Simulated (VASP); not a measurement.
# ScTl2PtN3 (P4/mmm) in VASP: notebook

The runs below take ScTl2PtN3 through single point, with PBE.

All numbers are computed with VASP 6.6.1; they aren't measurements. Logs are shortened: lines on timing, memory, paths and dates and some standing lists are left out, and cuts for length are marked.

### 1 The cell of the first run

It takes space group P4/mmm (No. 123, tetragonal). Conventional cell: a = 4.036 Å, b = 4.036 Å, c = 9.935 Å, α = 90.00°, β = 90.00°, γ = 90.00°. Within 3.8 Å of Sc (site symmetry 4/mmm) lie 4 Pt at 2.85 Å and 2 Tl at 2.90 Å. Tl (site symmetry 4mm) has 1 N at 2.06 Å within 2.7 Å. Pt (site symmetry 4/mmm) has 4 Sc at 2.85 Å within 3.8 Å. Within 1.5 Å of N (site symmetry 4mm) lie 1 N at 1.10 Å. N (site symmetry 4/mmm) has 2 Tl at 2.06 Å within 2.7 Å.

The cell was generated, and may not be a known phase.

### 2 Single point, PBE

Input file INCAR:

```
SYSTEM = ScTl2PtN3
PREC = Accurate
ENCUT = 600
EDIFF = 1E-6
ISMEAR = 0
SIGMA = 0.15
LREAL = .FALSE.
LASPH = .TRUE.
NELM = 120
ALGO = Normal
ISIF = 2
LWAVE = .FALSE.
LCHARG = .FALSE.
GGA = PE
NBANDS = 40
GGA_COMPAT = .FALSE.
```

Input file KPOINTS:

```
regular mesh
0
G
  3 3 2
  0 0 0
```

Input file POSCAR:

```
ScTl2PtN3
1.0
    4.0362350144      0.0000000000      0.0000000000
    0.0000000000      4.0362350144      0.0000000000
    0.0000000000      0.0000000000      9.9351158884
Sc Tl Pt N
1 2 1 3
Direct
    0.5000000000      0.5000000000      0.0000000000
    0.5000000000      0.5000000000      0.2923918826
    0.5000000000      0.5000000000      0.7076081174
    0.0000000000      0.0000000000      0.0000000000
    0.0000000000      0.0000000000      0.4448465716
    0.0000000000      0.0000000000      0.5551534284
    0.5000000000      0.5000000000      0.5000000000
```

Potentials or basis: VASP PAW PBE potentials, release 64 (Sc_sv, Tl_d, Pt, N).

Launch:

```sh
$ cat potpaw_PBE.64/Sc_sv/POTCAR potpaw_PBE.64/Tl_d/POTCAR potpaw_PBE.64/Pt/POTCAR potpaw_PBE.64/N/POTCAR > POTCAR
$ mpirun -np 1 vasp_std > vasp.out
```

OUTCAR:

```text
SYSTEM = ScTl2PtN3
   PREC = Accurate
   ENCUT = 600
   EDIFF = 1E-6
   ISMEAR = 0
   LREAL = .FALSE.
   LASPH = .TRUE.
   NELM = 120
   ISIF = 2
   GGA = PE

 ion  position               nearest neighbor table
   1  0.500  0.500  0.000-   4 2.85   4 2.85   4 2.85   4 2.85   2 2.90   3 2.90
   2  0.500  0.500  0.292-   7 2.06   1 2.90   3 4.13
   3  0.500  0.500  0.708-   7 2.06   1 2.90   2 4.13
   4  0.000  0.000  0.000-   1 2.85   1 2.85   1 2.85   1 2.85
   5  0.000  0.000  0.445-   6 1.10
   6  0.000  0.000  0.555-   5 1.10
   7  0.500  0.500  0.500-   2 2.06   3 2.06

  LATTYP: Found a simple tetragonal cell.
 ALAT       =     4.0362350144
 C/A-ratio  =     2.4614810220

  Lattice vectors:

 A1 = (   4.0362350144,   0.0000000000,   0.0000000000)
 A2 = (   0.0000000000,   4.0362350144,   0.0000000000)
 A3 = (   0.0000000000,   0.0000000000,   9.9351158884)

Analysis of symmetry for initial positions (statically):
=====================================================================
 Subroutine PRICEL returns:
 Original cell was already a primitive cell.

 Routine SETGRP: Setting up the symmetry group for a
 simple tetragonal supercell.

 Subroutine GETGRP returns: Found 16 space group operations
 (whereof 16 operations were pure point group operations)
 out of a pool of 16 trial point group operations.

The static configuration has the point symmetry D_4h.

Analysis of symmetry for dynamics (positions and initial velocities):
=====================================================================
 Subroutine PRICEL returns:
 Original cell was already a primitive cell.

 Routine SETGRP: Setting up the symmetry group for a
 simple tetragonal supercell.

 Subroutine GETGRP returns: Found 16 space group operations
 (whereof 16 operations were pure point group operations)
 out of a pool of 16 trial point group operations.

The dynamic configuration has the point symmetry D_4h.

 Subroutine INISYM returns: Found 16 space group operations
 (whereof 16 operations are pure point group operations),
 and found     1 'primitive' translations

----------------------------------------------------------------------------------------

                                     Primitive cell

  volume of cell :     161.8549

[... 80 lines left out ...]
   LREAL  =      F    real-space projection
   EDIFFG = 0.1E-04   stopping-criterion for IOM
   NSW    =      0    number of steps for IOM
   IBRION =     -1    ionic relax: 0-MD 1-quasi-New 2-CG
   NFREE  =      0    steps in history (QN), initial steepest desc. (CG)
   ISIF   =      2    stress and relaxation
   ISYM   =      2    0-nonsym 1-usesym 2-fastsym
   POTIM  = 0.5000    time-step for ionic-motion
   TEBEG  =    0.0;   TEEND  =   0.0 temperature during run
   PSTRESS=    0.0 pullay stress
   NELECT =      62.0000    total number of electrons
   NUPDOWN=      -1.0000    fix difference up-down
   EMIN   =  10.00;   EMAX   =-10.00  energy-range for DOS
   EFERMI =   0.00;   METHOD = LEGACY
   ISMEAR =     0;   SIGMA  =   0.15  broadening in eV -4-tet -1-fermi 0-gaus
   EFERMI_NEDOS =   21; number of points for ismear=-14 and -15
   IALGO  =     38    algorithm
   IMIX   =      4    mixing-type and parameters
     AMIX     =   0.40;   BMIX     =  1.00
     AMIX_MAG =   1.60;   BMIX_MAG =  1.00
  volume/ion in A,a.u.               =      23.12       156.04
  Fermi-wavevector in a.u.,A,eV,Ry     =   1.188950  2.246789 19.233212  1.413601
  Thomas-Fermi vector in A             =   2.325068
   LORBIT       =      0    0 simple, 1 ext, 2 COOP (PROOUT), +10 PAW based schemes
   GGA     = PE    functional components
   LHFCALC =     F    Hartree Fock is set to
   AEXX    =    0.0000 exact exchange contribution
   IVDW    =     0    specifies the selected vdW correction
   LEPSILON=     F    determine dielectric tensor
   LRPA    =     F    only Hartree local field effects (RPA)
 non-spin polarized calculation
 Gauss-broadening in eV      SIGMA  =   0.15
  energy-cutoff  :      600.00
  volume of cell :      161.85
 maximum number of plane-waves:      5424
   NGX = 17   NGY = 17   NGZ = 39

 number of electron      62.0000017 magnetization

 Free energy of the ion-electron system (eV)
  ---------------------------------------------------
  ext. energy  EPLUGINS =         0.00000000
  ---------------------------------------------------
  free energy    TOTEN  =       -37.48073402 eV

  energy without entropy =      -37.42654615  energy(sigma->0) =      -37.45364009

 E-fermi :   3.4948     XC(G=0):  -9.1505

 val. band max:        3.4799814714   @ k =   0.0000   0.0000   0.0000
 cond. band min:       3.5825111377   @ k =   0.3333   0.3333   0.5000
 fundamental gap:      0.1025296662
 Fermi energy:         3.4947916895

 k-point     1 :       0.0000    0.0000    0.0000
  band No.  band energies     occupation
      1     -47.0634      2.00000
      2     -25.6669      2.00000
      3     -25.6669      2.00000
      4     -25.6402      2.00000
      5     -20.1882      2.00000
      6     -10.4207      2.00000
[... 247 lines left out ...]
     39       6.7348      0.00000
     40       6.8561      0.00000

------------------------ aborting loop because EDIFF is reached ----------------------------------------

  FORCE on cell =-STRESS in cart. coord.  units (eV):
  Direction    XX          YY          ZZ          XY          YZ          ZX
  --------------------------------------------------------------------------------------
  -------------------------------------------------------------------------------------
  Total        0.0364208      0.0364208      1.8275414      0.0000000      0.0000000      0.0000000
  in kB        0.3605242      0.3605242     18.0905585      0.0000000      0.0000000      0.0000000
  external PRESSURE =       6.2705357 kB  Pullay stress =       0.0000000 kB

 VOLUME and BASIS-vectors are now :
 -----------------------------------------------------------------------------
  energy-cutoff  :      600.00
  volume of cell :      161.85
      direct lattice vectors                 reciprocal lattice vectors
     4.036235014  0.000000000  0.000000000     0.247755643  0.000000000  0.000000000
     0.000000000  4.036235014  0.000000000     0.000000000  0.247755643  0.000000000
     0.000000000  0.000000000  9.935115888     0.000000000  0.000000000  0.100653079

 POSITION                                       TOTAL-FORCE (eV/Angst)
 -----------------------------------------------------------------------------------
      2.01812      2.01812      0.00000         0.000000     -0.000000      0.000000
      2.01812      2.01812      2.90495        -0.000000      0.000000     -0.073209
      2.01812      2.01812      7.03017         0.000000      0.000000      0.073209
      0.00000      0.00000      0.00000         0.000000     -0.000000      0.000000
      0.00000      0.00000      4.41960         0.000000     -0.000000     -1.790385
      0.00000      0.00000      5.51551         0.000000     -0.000000      1.790385
      2.01812      2.01812      4.96756         0.000000     -0.000000      0.000000
 -----------------------------------------------------------------------------------
    total drift:                                0.000000     -0.000000      0.000000

  FREE ENERGIE OF THE ION-ELECTRON SYSTEM (eV)
  ---------------------------------------------------
  free  energy   TOTEN  =       -37.4807340233 eV

  energy  without entropy=      -37.4265461508  energy(sigma->0) =      -37.45364009
```

OSZICAR:

```text
N       E                     dE             d eps       ncg     rms          rms(c)
DAV:   1     0.658256726651E+03    0.65826E+03   -0.31731E+04   480   0.163E+03
DAV:   2     0.351599221533E+02   -0.62310E+03   -0.60058E+03   504   0.428E+02
DAV:   3    -0.392136474938E+02   -0.74374E+02   -0.67652E+02   680   0.129E+02
[... 11 lines left out ...]
DAV:  15    -0.374809112214E+02   -0.21775E-03   -0.68511E-04   576   0.101E-01    0.145E-01
DAV:  16    -0.374807338173E+02    0.17740E-03   -0.36790E-04   680   0.724E-02    0.203E-02
DAV:  17    -0.374807332292E+02    0.58814E-06   -0.30398E-05   528   0.227E-02    0.490E-03
DAV:  18    -0.374807344463E+02   -0.12172E-05   -0.41541E-06   536   0.108E-02    0.649E-03
DAV:  19    -0.374807340233E+02    0.42307E-06   -0.10792E-06   368   0.692E-03
   1 F= -.37480734E+02 E0= -.37453640E+02  d E =-.541879E-01
```

stdout:

```text
POSCAR found type information on POSCAR ScTlPtN
 POSCAR found :  4 types and       7 ions
 scaLAPACK will be used
 LDA part: xc-table for (Slater+PW92), standard interpolation
 POSCAR, INCAR and KPOINTS ok, starting setup
 FFT: planning ... GRIDC
 FFT: planning ... GRID_SOFT
 FFT: planning ... GRID
 WAVECAR not read
 entering main loop
```

It took 65 s on 1 thread of Intel Xeon (Emerald Rapids), shared host; peak memory 0.3 GiB.

What came out:

* Free energy: -37.4807 eV
* Pressure: 0.6 GPa
* Largest force: 1.790 eV/Å
* Band gap on the k mesh: 0.10 eV (least direct gap 0.47 eV)

Forces on the atoms (eV/Å):
```
Sc   0.000  0.000  0.000
Tl   0.000  0.000 -0.073
Tl   0.000  0.000  0.073
Pt   0.000  0.000  0.000
N    0.000  0.000 -1.790
N    0.000  0.000  1.790
N    0.000  0.000  0.000
```

Levels at points of the mesh, in eV from the valence-band top:
| k point | band 27 | band 28 | band 29 | band 30 | band 31 | band 32 | band 33 | band 34 | band 35 | band 36 |
| --- | --- | --- | --- | --- | --- | --- | --- | --- | --- | --- |
| (0.00, 0.00, 0.00) | -2.20 | -1.74 | -1.42 | 0.00 | 0.00 | 1.54 | 1.54 | 1.80 | 1.95 | 2.31 |
| (0.00, 0.00, 0.50) | -2.20 | -2.20 | -0.71 | 0.00 | 0.00 | 1.66 | 1.66 | 1.95 | 2.12 | 2.12 |

Caveat: the k points lie up to 0.52 Å⁻¹ apart; the standard files for N, O and F lose accuracy on very short bonds; spin-orbit coupling is left out, which moves the levels of the heavy elements; forces of over 1 eV/Å act on the atoms, so gaps and moduli don't describe the material at rest. A k mesh can miss the band edges.

### 3 Single point, PBE

This run uses another cell than the first one, of 24.07 Å³/atom.

Input file INCAR:

```
SYSTEM = ScTl2PtN3
PREC = Accurate
ENCUT = 600
EDIFF = 1E-6
ISMEAR = 0
SIGMA = 0.15
LREAL = .False.
LASPH = .True.
NELM = 120
ALGO = Normal
ISIF = 2
LWAVE = .False.
LCHARG = .False.
GGA = PE
NBANDS = 40
GGA_COMPAT = .False.
```

Input file KPOINTS:

```
Automatic mesh
0
Gamma
  2 2 2
  0 0 0
```

Input file POSCAR:

```
ScTl2PtN3
1.0
    5.8586897161      0.0000000000      0.0000000000
    0.0000000000      5.8586897161      0.0000000000
    0.0000000000      0.0000000000      4.9079762597
Sc Tl Pt N
1 2 1 3
Direct
    0.0000000000      0.0000000000      0.0000000000
    0.0000000000      0.5000000000      0.0000000000
    0.5000000000      0.0000000000      0.0000000000
    0.5000000000      0.5000000000      0.5000000000
    0.5000000000      0.5000000000      0.0000000000
    0.0000000000      0.0000000000      0.6180256420
    0.0000000000      0.0000000000      0.3819743580
```

Potentials or basis: VASP PAW PBE potentials, release 64 (Sc_sv, Tl_d, Pt, N).

Launch:

```sh
$ cat potpaw_PBE.64/Sc_sv/POTCAR potpaw_PBE.64/Tl_d/POTCAR potpaw_PBE.64/Pt/POTCAR potpaw_PBE.64/N/POTCAR > POTCAR
$ mpirun -np 1 vasp_std > vasp.out
```

Wall time 80 s (1 thread of Intel Xeon (Emerald Rapids), shared host); peak memory 0.33 GiB.

It converged, with:

- Free energy: -35.8502 eV
- Pressure: 0.5 GPa
- Largest force: 0.574 eV/Å
- Band gap on the k mesh: zero (bands 31 and 32 overlap by 0.77 eV)

Forces in eV/Å, atoms in the order of the input:
```
Sc   0.000  0.000  0.000
Tl   0.000  0.000  0.000
Tl   0.000  0.000  0.000
Pt   0.000  0.000  0.000
N    0.000  0.000  0.000
N    0.000  0.000  0.574
N    0.000  0.000 -0.574
```

Stress tensor (GPa, compression positive):
```
0.22 0.00 0.00
0.00 0.22 0.00
0.00 0.00 1.01
```

Levels at points of the mesh, in eV from the Fermi level:
```
           k point  band 28  band 29  band 30  band 31  band 32  band 33  band 34  band 35
(0.00, 0.00, 0.00)    -0.93    -0.88    -0.78    -0.22    -0.22     0.78     1.78     1.78
(0.50, 0.00, 0.00)    -0.90    -0.82    -0.52    -0.46    -0.24     0.00     0.59     1.65
(0.50, 0.50, 0.00)    -0.94    -0.54    -0.48    -0.48    -0.15    -0.15    -0.02     0.63
(0.00, 0.00, 0.50)    -0.86    -0.15    -0.15     0.53     0.53     2.41     2.60     2.61
(0.50, 0.00, 0.50)    -0.85    -0.09    -0.01     0.19     0.54     0.70     1.87     2.23
(0.50, 0.50, 0.50)    -0.88    -0.86     0.51     0.51     0.71     0.72     0.91     0.91
```

Caveat: the k points lie up to 0.64 Å⁻¹ apart, too coarse for converged energies and pressures of a metal; the standard files for N, O and F lose accuracy on very short bonds; spin-orbit coupling is left out, which moves the levels of the heavy elements.

### 4 Single point, PBE

This run uses another cell than the first one, of 20.16 Å³/atom.

INCAR: that of step 3 with these lines changed.

```diff
@@ -12,4 +12,6 @@
 LWAVE = .False.
-LCHARG = .False.
+LCHARG = .True.
 GGA = PE
+LELF = .True.
+LVHAR = .True.
 NBANDS = 40
```

Input file KPOINTS:

```
Automatic mesh
0
Gamma
  2 2 3
  0 0 0
```

Input file POSCAR:

```
ScTl2PtN3
1.0
    5.5419590222      0.0000000000      0.0000000000
    0.0000000000      5.5419590222      0.0000000000
    0.0000000000      0.0000000000      4.5958589959
Sc Tl Pt N
1 2 1 3
Direct
    0.0000000000      0.0000000000      0.0000000000
    0.5000000000      0.0000000000      0.0000000000
    0.0000000000      0.5000000000      0.0000000000
    0.0000000000      0.0000000000      0.5000000000
    0.5000000000      0.0000000000      0.5000000000
    0.0000000000      0.5000000000      0.5000000000
    0.5000000000      0.5000000000      0.5000000000
```

Launch:

```sh
$ cat potpaw_PBE.64/Sc_sv/POTCAR potpaw_PBE.64/Tl_d/POTCAR potpaw_PBE.64/Pt/POTCAR potpaw_PBE.64/N/POTCAR > POTCAR
$ mpirun -np 1 vasp_std > vasp.out
```

Run time: 66 s. Hardware: 1 thread of Intel Xeon 8481C, shared host; peak memory 0.32 GiB.

It converged, with:

| Quantity | Value |
| --- | --- |
| Free energy | -27.0220 eV |
| Pressure | 0.5 GPa |
| Band gap on the k mesh | zero (bands 31 and 32 overlap by 0.35 eV) |

Stress tensor (GPa, compression positive):
```
0.32 0.00 0.00
0.00 0.32 0.00
0.00 0.00 0.95
```

Levels at points of the mesh, in eV from the Fermi level:
| k point | band 27 | band 28 | band 29 | band 30 | band 31 | band 32 | band 33 | band 34 | band 35 | band 36 |
| --- | --- | --- | --- | --- | --- | --- | --- | --- | --- | --- |
| (0.00, 0.00, 0.00) | -2.25 | -1.88 | -1.78 | -1.78 | -0.73 | 0.03 | 1.27 | 1.27 | 1.64 | 1.64 |
| (0.50, 0.00, 0.00) | -2.57 | -1.54 | -1.49 | -1.18 | -0.04 | 0.00 | 0.14 | 1.19 | 1.31 | 1.74 |
| (0.50, 0.50, 0.00) | -2.77 | -0.89 | -0.88 | -0.42 | -0.11 | -0.05 | -0.05 | 0.26 | 0.48 | 0.76 |

Caveat: the k points lie up to 0.57 Å⁻¹ apart; spin-orbit coupling is left out, which moves the levels of the heavy elements.

### 5 Overview

| cell | k mesh | gap on the mesh (eV) | pressure (GPa) | largest force (eV/Å) |
| --- | --- | --- | --- | --- |
| a = 4.036, b = 4.036, c = 9.935 Å, 7 atoms, atomic positions A | 3 × 3 × 2 | 0.10 | 0.6 | 1.79 |
| a = 5.859, b = 5.859, c = 4.908 Å, 7 atoms, atomic positions B | 2 × 2 × 2 | none | 0.5 | 0.57 |
| a = 5.542, b = 5.542, c = 4.596 Å, 7 atoms, atomic positions C | 2 × 2 × 3 | none | 0.5 | - |

Alike in all rows: task single point; level PBE; potentials or basis VASP PAW PBE potentials, release 64 (Sc_sv, Tl_d, Pt, N); no spin polarisation; cutoff (eV) 600; smearing gaussian 0.15 eV.

Caveats: all runs use coarse meshes; spin-orbit coupling is left out, which moves the levels of the heavy elements; the standard files for N, O and F lose accuracy on very short bonds (at least some runs); forces of over 1 eV/Å act on the atoms, so gaps and moduli don't describe the material at rest (at least some runs).

Total energies depend on the potentials used, so only differences within one code and one set of settings carry meaning.

The gap in the log of VASP goes by the Fermi energy; the results here count the filled bands.